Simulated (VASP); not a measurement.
## Y: electric field gradients with PBE

The system is Y.

```
CELL_PARAMETERS angstrom
3.65150 0.00000 0.00000
-1.82575 3.16229 0.00000
0.00000 0.00000 5.74740
ATOMIC_POSITIONS crystal
Y 0.33333 0.66667 0.25000
Y 0.66667 0.33333 0.75000
```

```
Program                : VASP 6.6.1
Task                   : electric field gradients
Functional             : PBE
Potentials or basis    : VASP PAW PBE potentials, release 64 (Y_sv)
Cutoff                 : 520 eV
k mesh                 : 12 × 12 × 7
Occupations            : fermi-dirac, width 0.08 eV
Spin                   : non-collinear spin, zero start, spin-orbit coupling
Starting moments       : [[0.0, 0.0, 0.0], [0.0, 0.0, 0.0]] μB
Dipole correction      : no
Further INCAR settings : ALGO = Normal; EDIFF = 1e-08; NBANDS = 34
```

```
Pressure                                              : -0.4 GPa
Net moment                                            : 0.00 μB per cell
Largest electric field gradient by atom               : Y +25.7 V/Å²
Valence electrons inside the program's atomic spheres : Y 9.42
```

Stress tensor (GPa, compression positive):
```
-0.25  0.00  0.00
 0.00 -0.25  0.00
 0.00  0.00 -0.78
```

Moments on the atoms (μB; x, y, z):
```
Y   0.00 0.00 0.00
Y   0.00 0.00 0.00
```

Electric field gradients, principal values (V/Å²):
```csv
atom,least,middle,greatest (by size)
1 Y,-12.838,-12.838,25.675
2 Y,-12.838,-12.838,25.675
```

It took 5.4 min on 1 thread of Intel(R) Xeon(R) 6975P-C (Granite Rapids), on a shared host, peak memory 0.47 GiB.

Caveat: without QUAD_EFG the Cq values of the log hold for a quadrupole moment of 1 mb, not for the nuclei.
